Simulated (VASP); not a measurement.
Set up this calculation in VASP 6.6.1, as the native input.

```yaml
Task: single point
Functional: PBE
Potentials_or_basis: VASP PAW PBE potentials, release 64 (In_d, O)
Cutoff: 600 eV
k_mesh: 6 × 6 × 6
Occupations: gaussian, width 0.05 eV
Spin: no spin polarisation
Dipole_correction: no
Further_INCAR_settings: ALGO = Normal; EDIFF = 1e-06; NBANDS = 55
```

The structure of In2O3 lies in POSCAR:

```
In2O3
1.0
    2.6105135413      1.3027606175      5.0330283465
   -2.9645795030      1.9160208524      5.0330283465
    0.3540659617     -3.2187814699      5.0330283465
In O
4 6
Direct
    0.3572021370      0.3572021370      0.3572021370
    0.1427978630      0.1427978630      0.1427978630
    0.6427978630      0.6427978630      0.6427978630
    0.8572021370      0.8572021370      0.8572021370
    0.5465056545      0.9534943455      0.2500000000
    0.2500000000      0.5465056545      0.9534943455
    0.9534943455      0.2500000000      0.5465056545
    0.4534943455      0.0465056545      0.7500000000
    0.7500000000      0.4534943455      0.0465056545
    0.0465056545      0.7500000000      0.4534943455
```

This cell differs from its parent crystal: engineering shear strain xy -0.2200, normal strain along z +0.0233.

The input as run:

INCAR

```
SYSTEM = In2O3
ALGO     = Normal         ! electronic algorithm
EDIFF    = 1E-6           ! SCF threshold, eV
ENCUT    = 600            ! plane-wave cutoff, eV
GGA      = PE             ! functional
GGA_COMPAT= .FALSE.      
ISIF     = 2              ! what is computed and relaxed
ISMEAR   = 0              ! smearing method
LASPH    = .TRUE.         ! aspherical terms in the spheres
LCHARG   = .TRUE.         ! write CHGCAR
LELF     = .TRUE.         ! ELF
LREAL    = .FALSE.        ! projectors in reciprocal space
LVHAR    = .TRUE.       
LWAVE    = .FALSE.        ! write WAVECAR
NBANDS   = 55             ! bands
NELM     = 120            ! most SCF steps
PREC     = Accurate       ! precision mode
SIGMA    = 0.05           ! smearing width, eV
```

KPOINTS

```
k-points
0
G
  6 6 6
  0 0 0
```

Potentials or basis: VASP PAW PBE potentials, release 64 (In_d, O).

Run with:

```console
$ cat potpaw_PBE.64/In_d/POTCAR potpaw_PBE.64/O/POTCAR > POTCAR
$ mpirun -np 1 vasp_std > vasp.out
```

It gave:

```
Pressure               : 3.0 GPa
Largest force          : 2.252 eV/Å
Band gap on the k mesh : 0.50 eV (least direct gap 0.67 eV)
```

Caveat: the cell differs from its parent crystal (engineering shear strain xy -0.2200, normal strain along z +0.0233); the stress differs along the axes, from -1 to 7 GPa; semilocal functionals underestimate gaps, and a narrow one can read as zero; spin-orbit coupling is left out, which moves the levels of the heavy elements; forces of over 1 eV/Å act on the atoms, so gaps and moduli don't describe the material at rest.

It used 1100 s of CPU time on 1 thread of Intel Xeon 8259CL, on a shared host.
